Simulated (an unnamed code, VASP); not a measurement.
**Two plane-wave programs on ZrO2**

The input INCAR:

```
SYSTEM = ZrO2
PREC     = Accurate       ! precision mode
ENCUT    = 600            ! plane-wave cutoff, eV
EDIFF    = 1E-6           ! SCF threshold, eV
ISMEAR   = 0              ! smearing method
SIGMA    = 0.05           ! smearing width, eV
LREAL    = .FALSE.        ! projectors in reciprocal space
LASPH    = .TRUE.         ! aspherical terms in the spheres
NELM     = 120            ! most SCF steps
ALGO     = Normal         ! electronic algorithm
ISIF     = 2              ! what is computed and relaxed
LWAVE    = .FALSE.        ! write WAVECAR
LCHARG   = .TRUE.         ! write CHGCAR
GGA      = PE             ! functional
LELF     = .TRUE.         ! ELF
LVHAR    = .TRUE.       
NBANDS   = 19             ! bands
GGA_COMPAT= .FALSE.
```

The input KPOINTS:

```
Automatic mesh
0
G
  8 8 8
  0 0 0
```

Contents of POSCAR:

```
ZrO2
1.0
    0.0000000000      2.5350000000      2.5350000000
    2.5350000000      0.0000000000      2.5350000000
    2.5350000000      2.5350000000      0.0000000000
Zr O
1 2
Direct
   -0.0031133148     -0.0031133148      0.0031133148
    0.2588757396      0.2588757396      0.2411242604
    0.7588757396      0.7588757396      0.7411242604
```

Input for the unnamed code:

```yaml
crystal:
  lattice:
    - [0.0, 2.535, 2.535]
    - [2.535, 0.0, 2.535]
    - [2.535, 2.535, 0.0]
  atoms:
    - { symbol: Zr, position: [-0.0031133148, -0.0031133148, 0.0031133148] }
    - { symbol: O, position: [0.2588757396, 0.2588757396, 0.2411242604] }
    - { symbol: O, position: [0.7588757396, 0.7588757396, 0.7411242604] }
basis:
  ecutwfc: 420
kpoints:
  mp_grid: { grid: [8, 8, 8] }
hamiltonian:
  xc: pbe
scf:
  occupations: { method: gaussian, width: 0.05 }
output:
  forces: true
  stress: true
  eigenvalues: true
  write_density: true
  write_potential: true
  elf: true
  volumetric_format: npy
```

Change from the starting cell: mode 4 (250.5 1/cm) frozen in, largest displacement +0.045 Å.

Alike in both runs: task single point; functional PBE; k mesh 8 × 8 × 8; occupations gaussian, width 0.05 eV; no spin polarisation.

|  | VASP | unnamed code |
| --- | --- | --- |
| version | VASP 6.6.1 | unnamed code |
| potentials or method | VASP PAW PBE potentials, release 64 (Zr_sv, O) | scalar-relativistic, plane waves, PAW |
| plane-wave cutoff (eV) | 600 | 420 |
| valence electrons in the cell | 24 | 24 |

The unnamed code gave:

* gap on the k mesh at the Fermi level (eV): 3.38
* least direct gap on the mesh (eV): 3.84
* pressure (GPa): 7.2
* rms of the force components (eV/Å): 0.140

**Question.** Estimate VASP's values.

**Answer.** gap on the k mesh at the Fermi level (eV): 3.37; least direct gap on the mesh (eV): 3.83; pressure (GPa): 7.3; rms of the force components (eV/Å): 0.142.

Atom by atom the forces differ by 0.002 eV/Å (rms over components).

Run times:

- unnamed code: 0.74 s of wall time on 2 threads of an AMD EPYC 9R45 (Zen 5), started by `dft run input.yaml --threads 2 --pin off --max-ram 5120MiB --backend cpu --events-out ev --progress --plain --runs-dir out`.

Each time is that of a single run on a shared host, so it is rough. A time includes anything else that the run computed. The unnamed code was a development build.
